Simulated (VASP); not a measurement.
# TiC (Fm-3m) in VASP: single point with PBE

Aim: the single point of TiC with PBE.

Everything below comes from runs of VASP 6.6.1. Logs are shortened: lines on timing, memory, paths and dates and some standing lists are left out, and cuts for length are marked.

### Step 1. The cell of the first run

The structure is cubic, space group Fm-3m (No. 225). The conventional cell has a = 4.319 Å, b = 4.319 Å, c = 4.319 Å, α = 90.00°, β = 90.00°, γ = 90.00°. Within 2.9 Å of Ti (site symmetry m-3m) lie 6 C at 2.16 Å. C (site symmetry m-3m) has 6 Ti at 2.16 Å within 2.9 Å.

### Step 2. Single point, PBE

INCAR

```
ALGO = Normal ; EDIFF = 1E-6
ENCUT = 600 ; GGA = PE
GGA_COMPAT = F ; ISIF = 2
ISMEAR = 1 ; LASPH = T
LCHARG = F ; LREAL = F
LWAVE = F ; NBANDS = 15
NELM = 120 ; PREC = Accurate
SIGMA = 0.1
```

KPOINTS

```
k-points
0
Gamma
  10 10 10
```

POSCAR

```
TiC
1.0
    0.0000000000      2.1593000000      2.1593000000
    2.1593000000      0.0000000000      2.1593000000
    2.1593000000      2.1593000000      0.0000000000
Ti C
1 1
Direct
    0.0000000000      0.0000000000      0.0000000000
    0.5000000000      0.5000000000      0.5000000000
```

Potentials or basis: VASP PAW PBE potentials, release 64 (Ti_sv, C).

The run is started by

```sh
cat potpaw_PBE.64/Ti_sv/POTCAR potpaw_PBE.64/C/POTCAR > POTCAR
mpirun -np 1 vasp_std > vasp.out
```

OUTCAR:

```text
EDIFF = 1E-6
   ENCUT = 600
   GGA = PE
   ISIF = 2
   ISMEAR = 1
   LASPH = T
   LREAL = F
   NELM = 120
   PREC = Accurate

 ion  position               nearest neighbor table
   1  0.000  0.000  0.000-   2 2.16   2 2.16   2 2.16   2 2.16   2 2.16   2 2.16
   2  0.500  0.500  0.500-   1 2.16   1 2.16   1 2.16   1 2.16   1 2.16   1 2.16

  LATTYP: Found a face centered cubic cell.
 ALAT       =     4.3186000000

  Lattice vectors:

 A1 = (   0.0000000000,   2.1593000000,   2.1593000000)
 A2 = (   2.1593000000,   0.0000000000,   2.1593000000)
 A3 = (   2.1593000000,   2.1593000000,   0.0000000000)

Analysis of symmetry for initial positions (statically):
=====================================================================
 Subroutine PRICEL returns:
 Original cell was already a primitive cell.

 Routine SETGRP: Setting up the symmetry group for a
 face centered cubic supercell.

 Subroutine GETGRP returns: Found 48 space group operations
 (whereof 48 operations were pure point group operations)
 out of a pool of 48 trial point group operations.

The static configuration has the point symmetry O_h .

Analysis of symmetry for dynamics (positions and initial velocities):
=====================================================================
 Subroutine PRICEL returns:
 Original cell was already a primitive cell.

 Routine SETGRP: Setting up the symmetry group for a
 face centered cubic supercell.

 Subroutine GETGRP returns: Found 48 space group operations
 (whereof 48 operations were pure point group operations)
 out of a pool of 48 trial point group operations.

The dynamic configuration has the point symmetry O_h .

 Subroutine INISYM returns: Found 48 space group operations
 (whereof 48 operations are pure point group operations),
 and found     1 'primitive' translations

----------------------------------------------------------------------------------------

                                     Primitive cell

  volume of cell :      20.1358

  direct lattice vectors                    reciprocal lattice vectors
     0.000000000  2.159300000  2.159300000    -0.231556523  0.231556523  0.231556523
     2.159300000  0.000000000  2.159300000     0.231556523 -0.231556523  0.231556523
     2.159300000  2.159300000  0.000000000     0.231556523  0.231556523 -0.231556523

  length of vectors
     3.053711345  3.053711345  3.053711345     0.401067663  0.401067663  0.401067663

  position of ions in fractional coordinates (direct lattice)
     0.000000000  0.000000000  0.000000000
     0.500000000  0.500000000  0.500000000

  ion indices of the primitive-cell ions
   primitive index   ion index
                 1           1
                 2           2

----------------------------------------------------------------------------------------

 KPOINTS: k-points

Automatic generation of k-mesh.
 Grid dimensions read from file:
 generate k-points for:   10   10   10

 Generating k-lattice:

  Cartesian coordinates                     Fractional coordinates (reciprocal lattice)
    -0.023155652  0.023155652  0.023155652     0.100000000  0.000000000  0.000000000
     0.023155652 -0.023155652  0.023155652     0.000000000  0.100000000  0.000000000
     0.023155652  0.023155652 -0.023155652     0.000000000  0.000000000  0.100000000

  Length of vectors
     0.040106766  0.040106766  0.040106766

  Shift w.r.t. Gamma in fractional coordinates (k-lattice)
     0.000000000  0.000000000  0.000000000

 Subroutine IBZKPT returns following result:
 ===========================================

 Found     47 irreducible k-points:

 Following reciprocal coordinates:
            Coordinates               Weight
  0.000000  0.000000  0.000000      1.000000
  0.100000  0.000000  0.000000      8.000000
  0.200000  0.000000  0.000000      8.000000
  0.300000  0.000000  0.000000      8.000000
  0.400000  0.000000  0.000000      8.000000
  0.500000  0.000000  0.000000      4.000000
[... 16 lines left out ...]
  0.300000  0.300000  0.000000      6.000000
  0.400000  0.300000  0.000000     24.000000
 [... further k-points ...]
   k-points           NKPTS =     47   k-points in BZ     NKDIM =     47   number of bands    NBANDS=     15
   number of dos      NEDOS =    301   number of ions     NIONS =      2
   total plane-waves  NPLWV =  13824
   dimension x,y,z NGX =    24 NGY =   24 NGZ =   24
   dimension x,y,z NGXF=    48 NGYF=   48 NGZF=   48
   ions per type =               1   1
   NGX,Y,Z   is equivalent  to a cutoff of  13.07, 13.07, 13.07 a.u.
   NGXF,Y,Z  is equivalent  to a cutoff of  26.13, 26.13, 26.13 a.u.
 SYSTEM =  unknown system
   PREC   = accura    normal or accurate (medium, high low for compatibility)
   ISTART =      0    job   : 0-new  1-cont  2-samecut
   ICHARG =      2    charge: 1-file 2-atom 10-const
   ISPIN  =      1    spin polarized calculation?
   LNONCOLLINEAR =      F non collinear calculations
   LSORBIT =      F    spin-orbit coupling
   LASPH  =      T    aspherical Exc in radial PAW
   ENCUT  =  600.0 eV  44.10 Ry    6.64 a.u.   6.10  6.10  6.10*2*pi/ulx,y,z
   NELM   =    120;   NELMIN=  2; NELMDL= -5     # of ELM steps
   EDIFF  = 0.1E-05   stopping-criterion for ELM
   LREAL  =      F    real-space projection
   EDIFFG = 0.1E-04   stopping-criterion for IOM
   NSW    =      0    number of steps for IOM
   IBRION =     -1    ionic relax: 0-MD 1-quasi-New 2-CG
   NFREE  =      0    steps in history (QN), initial steepest desc. (CG)
   ISIF   =      2    stress and relaxation
   ISYM   =      2    0-nonsym 1-usesym 2-fastsym
   POTIM  = 0.5000    time-step for ionic-motion
   TEBEG  =    0.0;   TEEND  =   0.0 temperature during run
   PSTRESS=    0.0 pullay stress
   NELECT =      16.0000    total number of electrons
   NUPDOWN=      -1.0000    fix difference up-down
   EMIN   =  10.00;   EMAX   =-10.00  energy-range for DOS
   EFERMI =   0.00;   METHOD = LEGACY
   ISMEAR =     1;   SIGMA  =   0.10  broadening in eV -4-tet -1-fermi 0-gaus
   EFERMI_NEDOS =   21; number of points for ismear=-14 and -15
   IALGO  =     38    algorithm
   IMIX   =      4    mixing-type and parameters
     AMIX     =   0.40;   BMIX     =  1.00
     AMIX_MAG =   1.60;   BMIX_MAG =  1.00
  volume/ion in A,a.u.               =      10.07        67.94
  Fermi-wavevector in a.u.,A,eV,Ry     =   1.516323  2.865436 31.283015  2.299237
  Thomas-Fermi vector in A             =   2.625728
   LORBIT       =      0    0 simple, 1 ext, 2 COOP (PROOUT), +10 PAW based schemes
   GGA     = PE    functional components
   LHFCALC =     F    Hartree Fock is set to
   AEXX    =    0.0000 exact exchange contribution
   IVDW    =     0    specifies the selected vdW correction
   LEPSILON=     F    determine dielectric tensor
   LRPA    =     F    only Hartree local field effects (RPA)
 non-spin polarized calculation
 Methfessel and Paxton  Order N= 1 SIGMA  =   0.10
  energy-cutoff  :      600.00
  volume of cell :       20.14
 maximum number of plane-waves:       692
   NGX = 13   NGY = 13   NGZ = 13

 number of electron      16.0000002 magnetization

 Free energy of the ion-electron system (eV)
  ---------------------------------------------------
  ext. energy  EPLUGINS =         0.00000000
  ---------------------------------------------------
  free energy    TOTEN  =       -18.70703528 eV

  energy without entropy =      -18.70702365  energy(sigma->0) =      -18.70703141

 E-fermi :   9.5747     XC(G=0): -12.7438

 val. band max:        9.5541387482   @ k =   0.1000   0.0000   0.0000
 cond. band min:       9.6640713825   @ k =   0.1000   0.1000   0.0000
 fundamental gap:      0.1099326343
 Fermi energy:         9.5746676094

 k-point     1 :       0.0000    0.0000    0.0000
  band No.  band energies     occupation
      1     -47.0494      2.00000
      2     -23.0691      2.00000
      3     -23.0691      2.00000
      4     -23.0691      2.00000
      5      -2.9193      2.00000
      6      10.2120     -0.00000
      7      10.2120     -0.00000
      8      10.2120     -0.00000
      9      11.2085     -0.00000
     10      11.2085     -0.00000
     11      11.2085     -0.00000
     12      11.2466     -0.00000
     13      11.2466     -0.00000
     14      20.1328      0.00000
     15      23.5852      0.00000

 k-point     2 :       0.1000    0.0000    0.0000
  band No.  band energies     occupation
      1     -47.0422      2.00000
      2     -23.1199      2.00000
      3     -23.0739      2.00000
      4     -23.0739      2.00000
      5      -2.6924      2.00000
      6       9.2618      2.00009
      7       9.5541      1.33948
      8       9.5541      1.33947
      9      10.5592     -0.00000
     10      10.5592     -0.00000
     11      11.6566      0.00000
     12      12.8840      0.00000
     13      12.8840      0.00000
     14      20.5118      0.00000
     15      23.6551      0.00000

 k-point     3 :       0.2000    0.0000    0.0000
  band No.  band energies     occupation
      1     -47.0234      2.00000
      2     -23.2507      2.00000
      3     -23.0863      2.00000
      4     -23.0863      2.00000
      5      -2.0472      2.00000
      6       7.6336      2.00000
      7       8.3211      2.00000
      8       8.3211      2.00000
      9      10.9897     -0.00000
     10      10.9897     -0.00000
     11      12.1332      0.00000
     12      14.5985      0.00000
     13      14.5985      0.00000
     14      20.9782      0.00000
     15      23.6834      0.00000

 k-point     4 :       0.3000    0.0000    0.0000
  band No.  band energies     occupation
      1     -46.9999      2.00000
      2     -23.4089      2.00000
      3     -23.1015      2.00000
      4     -23.1015      2.00000
      5      -1.0880      2.00000
      6       5.9174      2.00000
      7       7.3771      2.00000
      8       7.3771      2.00000
      9      11.6263      0.00000
     10      11.6263      0.00000
     11      12.6477      0.00000
     12      16.1549      0.00000
     13      16.1549      0.00000
     14      20.0487      0.00000
     15      24.5753      0.00000
[... 307 lines left out ...]
 k-point    22 :      -0.2000    0.2000    0.0000
  band No.  band energies     occupation
      1     -46.9918      2.00000
      2     -23.3796      2.00000
      3     -23.2015      2.00000
      4     -23.0957      2.00000
      5      -0.8951      2.00000
      6       5.8675      2.00000
      7       7.1638      2.00000
      8       7.3311      2.00000
      9      11.2332     -0.00000
     10      12.4002      0.00000
     11      13.2623      0.00000
     12      14.0877      0.00000
     13      17.1850      0.00000
     14      21.2765      0.00000
     15      22.9495      0.00000

 k-point    23 :       0.3000    0.3000    0.0000
  band No.  band energies     occupation
      1     -46.9836      2.00000
      2     -23.3730      2.00000
      3     -23.1826      2.00000
      4     -23.1826      2.00000
      5      -1.0572      2.00000
      6       5.6926      2.00000
      7       8.5649      2.00000
      8       9.1251      2.00000
      9       9.1251      2.00000
     10      11.8861      0.00000
     11      13.4518      0.00000
     12      13.4518      0.00000
     13      15.9484      0.00000
     14      22.9607      0.00000
     15      24.2704      0.00000

 k-point    24 :       0.4000    0.3000    0.0000
  band No.  band energies     occupation
      1     -46.9685      2.00000
      2     -23.4379      2.00000
      3     -23.2161      2.00000
      4     -23.2007      2.00000
      5      -0.6848      2.00000
      6       5.5672      2.00000
      7       7.7082      2.00000
      8       8.7611      2.00000
      9       9.7362     -0.04468
     10      12.4058      0.00000
     11      13.3951      0.00000
     12      13.6376      0.00000
     13      16.0937      0.00000
     14      22.6072      0.00000
     15      23.9106      0.00000

 [... further k-points ...]

------------------------ aborting loop because EDIFF is reached ----------------------------------------

  FORCE on cell =-STRESS in cart. coord.  units (eV):
  Direction    XX          YY          ZZ          XY          YZ          ZX
  --------------------------------------------------------------------------------------
  -------------------------------------------------------------------------------------
  Total        0.3370138      0.3370138      0.3370138      0.0000000      0.0000000      0.0000000
  in kB       26.8157146     26.8157146     26.8157146      0.0000000      0.0000000      0.0000000
  external PRESSURE =      26.8157146 kB  Pullay stress =       0.0000000 kB

 VOLUME and BASIS-vectors are now :
 -----------------------------------------------------------------------------
  energy-cutoff  :      600.00
  volume of cell :       20.14
      direct lattice vectors                 reciprocal lattice vectors
     0.000000000  2.159300000  2.159300000    -0.231556523  0.231556523  0.231556523
     2.159300000  0.000000000  2.159300000     0.231556523 -0.231556523  0.231556523
     2.159300000  2.159300000  0.000000000     0.231556523  0.231556523 -0.231556523

 POSITION                                       TOTAL-FORCE (eV/Angst)
 -----------------------------------------------------------------------------------
      0.00000      0.00000      0.00000        -0.000000      0.000000     -0.000000
      2.15930      2.15930      2.15930         0.000000     -0.000000      0.000000
 -----------------------------------------------------------------------------------
    total drift:                                0.000000     -0.000000     -0.000000

  FREE ENERGIE OF THE ION-ELECTRON SYSTEM (eV)
  ---------------------------------------------------
  free  energy   TOTEN  =       -18.7070352833 eV

  energy  without entropy=      -18.7070236544  energy(sigma->0) =      -18.70703141
```

Wall time 25 s (1 thread of Intel Xeon 8481C, shared host); peak memory 0.15 GiB.

What came out:

- Free energy: -18.7070 eV
- Pressure: 2.7 GPa
- Band gap on the k mesh: zero (bands 8 and 9 overlap by 1.09 eV)

The gap in the log of VASP goes by the Fermi energy; the results here count the filled bands.